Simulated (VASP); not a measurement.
# Rb in VASP: single point with PBE

Aim: the single point of Rb with PBE.

Everything below comes from runs of VASP 6.6.1. Logs are shortened: lines on timing, memory, paths and dates and some standing lists are left out, and cuts for length are marked.

### Step 1. The cell of the first run

The cell holds a sublattice, 1 atom: a = 3.936 Å, b = 3.936 Å, c = 3.936 Å, α = 90.00°, β = 90.00°, γ = 90.00°.

### Step 2. Single point, PBE

INCAR reads:

```
SYSTEM = Rb
PREC = Accurate ; ENCUT = 400
EDIFF = 1E-6 ; ISMEAR = 0
SIGMA = 0.1 ; LREAL = .FALSE.
LASPH = .TRUE. ; NELM = 120
ALGO = Normal ; ISIF = 2
LWAVE = .FALSE. ; LCHARG = .FALSE.
GGA = PE ; NBANDS = 10
GGA_COMPAT = .FALSE.
```

KPOINTS reads:

```
regular mesh
0
G
  8 8 8
  0 0 0
```

POSCAR reads:

```
Rb
1.0
    3.9359705100      0.0000000000      0.0000000000
    0.0000000000      3.9359705100      0.0000000000
    0.0000000000      0.0000000000      3.9359705100
Rb
1
Direct
    0.0000000000      0.0000000000      0.0000000000
```

Potentials or basis: VASP PAW PBE potentials, release 64 (Rb_sv).

Command:

```console
$ cat potpaw_PBE.64/Rb_sv/POTCAR > POTCAR
$ mpirun -np 1 vasp_std > vasp.out
```

OUTCAR:

```text
SYSTEM = Rb
   PREC = Accurate
   ENCUT = 400
   EDIFF = 1E-6
   ISMEAR = 0
   LREAL = .FALSE.
   LASPH = .TRUE.
   NELM = 120
   ISIF = 2
   GGA = PE

 ion  position               nearest neighbor table
   1  0.000  0.000  0.000-

  LATTYP: Found a simple cubic cell.
 ALAT       =     3.9359705100

  Lattice vectors:

 A1 = (   3.9359705100,   0.0000000000,   0.0000000000)
 A2 = (   0.0000000000,   3.9359705100,   0.0000000000)
 A3 = (   0.0000000000,   0.0000000000,   3.9359705100)

Analysis of symmetry for initial positions (statically):
=====================================================================
 Subroutine PRICEL returns:
 Original cell was already a primitive cell.

 Routine SETGRP: Setting up the symmetry group for a
 simple cubic supercell.

 Subroutine GETGRP returns: Found 48 space group operations
 (whereof 48 operations were pure point group operations)
 out of a pool of 48 trial point group operations.

The static configuration has the point symmetry O_h .

Analysis of symmetry for dynamics (positions and initial velocities):
=====================================================================
 Subroutine PRICEL returns:
 Original cell was already a primitive cell.

 Routine SETGRP: Setting up the symmetry group for a
 simple cubic supercell.

 Subroutine GETGRP returns: Found 48 space group operations
 (whereof 48 operations were pure point group operations)
 out of a pool of 48 trial point group operations.

The dynamic configuration has the point symmetry O_h .

 Subroutine INISYM returns: Found 48 space group operations
 (whereof 48 operations are pure point group operations),
 and found     1 'primitive' translations

----------------------------------------------------------------------------------------

                                     Primitive cell

  volume of cell :      60.9755

  direct lattice vectors                    reciprocal lattice vectors
     3.935970510  0.000000000  0.000000000     0.254066944  0.000000000  0.000000000
     0.000000000  3.935970510  0.000000000     0.000000000  0.254066944  0.000000000
     0.000000000  0.000000000  3.935970510     0.000000000  0.000000000  0.254066944

  length of vectors
     3.935970510  3.935970510  3.935970510     0.254066944  0.254066944  0.254066944

  position of ions in fractional coordinates (direct lattice)
[... 80 lines left out ...]
   NSW    =      0    number of steps for IOM
   IBRION =     -1    ionic relax: 0-MD 1-quasi-New 2-CG
   NFREE  =      0    steps in history (QN), initial steepest desc. (CG)
   ISIF   =      2    stress and relaxation
   ISYM   =      2    0-nonsym 1-usesym 2-fastsym
   POTIM  = 0.5000    time-step for ionic-motion
   TEBEG  =    0.0;   TEEND  =   0.0 temperature during run
   PSTRESS=    0.0 pullay stress
   NELECT =       9.0000    total number of electrons
   NUPDOWN=      -1.0000    fix difference up-down
   EMIN   =  10.00;   EMAX   =-10.00  energy-range for DOS
   EFERMI =   0.00;   METHOD = LEGACY
   ISMEAR =     0;   SIGMA  =   0.10  broadening in eV -4-tet -1-fermi 0-gaus
   EFERMI_NEDOS =   21; number of points for ismear=-14 and -15
   IALGO  =     38    algorithm
   IMIX   =      4    mixing-type and parameters
     AMIX     =   0.40;   BMIX     =  1.00
     AMIX_MAG =   1.60;   BMIX_MAG =  1.00
  volume/ion in A,a.u.               =      60.98       411.48
  Fermi-wavevector in a.u.,A,eV,Ry     =   0.865175  1.634943 10.184333  0.748527
  Thomas-Fermi vector in A             =   1.983379
   LORBIT       =      0    0 simple, 1 ext, 2 COOP (PROOUT), +10 PAW based schemes
   GGA     = PE    functional components
   LHFCALC =     F    Hartree Fock is set to
   AEXX    =    0.0000 exact exchange contribution
   IVDW    =     0    specifies the selected vdW correction
   LEPSILON=     F    determine dielectric tensor
   LRPA    =     F    only Hartree local field effects (RPA)
 non-spin polarized calculation
 Gauss-broadening in eV      SIGMA  =   0.10
  energy-cutoff  :      400.00
  volume of cell :       60.98
 maximum number of plane-waves:      1141
 NGX is ok and might be reduce to    28
   NGX = 13   NGY = 13   NGZ = 13

 number of electron       9.0000000 magnetization

 Free energy of the ion-electron system (eV)
  ---------------------------------------------------
  ext. energy  EPLUGINS =         0.00000000
  ---------------------------------------------------
  free energy    TOTEN  =        -0.63907068 eV

  energy without entropy =       -0.63734168  energy(sigma->0) =       -0.63820618

 E-fermi :   1.1969     XC(G=0):  -6.5361

 val. band max:        1.0710005395   @ k =   0.5000   0.0000   0.0000
 cond. band min:       1.2774618987   @ k =   0.3750   0.3750   0.0000
 fundamental gap:      0.2064613592
 Fermi energy:         1.1969458749

 k-point     1 :       0.0000    0.0000    0.0000
  band No.  band energies     occupation
      1     -27.9295      2.00000
      2     -11.8133      2.00000
      3     -11.8133      2.00000
      4     -11.8133      2.00000
      5      -1.3514      2.00000
      6       3.3530      0.00000
      7       3.3530      0.00000
      8       8.3703      0.00000
      9       8.3703      0.00000
     10       8.3704      0.00000
[... 287 lines left out ...]
 k-point    24 :       0.5000    0.3750    0.1250
  band No.  band energies     occupation
      1     -27.8649      2.00000
      2     -12.2313      2.00000
      3     -12.1561      2.00000
      4     -11.7988      2.00000
      5       1.5268      0.00000
      6       3.0395      0.00000
      7       4.0793      0.00000
      8       4.6296      0.00000
      9       6.5744      0.00000
     10       6.6420      0.00000

 [... further k-points ...]

------------------------ aborting loop because EDIFF is reached ----------------------------------------

  FORCE on cell =-STRESS in cart. coord.  units (eV):
  Direction    XX          YY          ZZ          XY          YZ          ZX
  --------------------------------------------------------------------------------------
  -------------------------------------------------------------------------------------
  Total        0.9883367      0.9883367      0.9883367     -0.0000000      0.0000000     -0.0000000
  in kB       25.9692856     25.9692856     25.9692856     -0.0000000      0.0000000     -0.0000000
  external PRESSURE =      25.9692856 kB  Pullay stress =       0.0000000 kB

 VOLUME and BASIS-vectors are now :
 -----------------------------------------------------------------------------
  energy-cutoff  :      400.00
  volume of cell :       60.98
      direct lattice vectors                 reciprocal lattice vectors
     3.935970510  0.000000000  0.000000000     0.254066944  0.000000000  0.000000000
     0.000000000  3.935970510  0.000000000     0.000000000  0.254066944  0.000000000
     0.000000000  0.000000000  3.935970510     0.000000000  0.000000000  0.254066944

 POSITION                                       TOTAL-FORCE (eV/Angst)
 -----------------------------------------------------------------------------------
      0.00000      0.00000      0.00000         0.000000      0.000000      0.000000
 -----------------------------------------------------------------------------------
    total drift:                               -0.000000      0.000000     -0.000000

  FREE ENERGIE OF THE ION-ELECTRON SYSTEM (eV)
  ---------------------------------------------------
  free  energy   TOTEN  =        -0.6390706834 eV

  energy  without entropy=       -0.6373416817  energy(sigma->0) =       -0.63820618
```

stdout:

```text
POSCAR found type information on POSCAR Rb
 POSCAR found :  1 types and       1 ions
 scaLAPACK will be used
 LDA part: xc-table for (Slater+PW92), standard interpolation
 POSCAR, INCAR and KPOINTS ok, starting setup
 FFT: planning ... GRIDC
 FFT: planning ... GRID_SOFT
 FFT: planning ... GRID
 WAVECAR not read
 entering main loop
```

Wall time 9.1 s (1 thread of Intel Xeon 8259CL, shared host); peak memory 0.15 GiB.

Results:

- Free energy: -0.6391 eV
- Pressure: 2.6 GPa
- Band gap on the k mesh: zero (an odd number of electrons rules out a gap without spin polarisation)

Levels at points of the mesh, in eV from the Fermi level:
```csv
k point,band 2,band 3,band 4,band 5,band 6,band 7
"(0.00, 0.00, 0.00)",-13.01,-13.01,-13.01,-2.55,2.16,2.16
"(0.50, 0.00, 0.00)",-13.51,-12.96,-12.96,-0.13,0.49,2.94
"(0.50, 0.50, 0.00)",-13.43,-13.43,-12.92,0.15,2.19,3.18
"(0.50, 0.50, 0.50)",-13.36,-13.36,-13.36,1.49,1.49,1.49
```
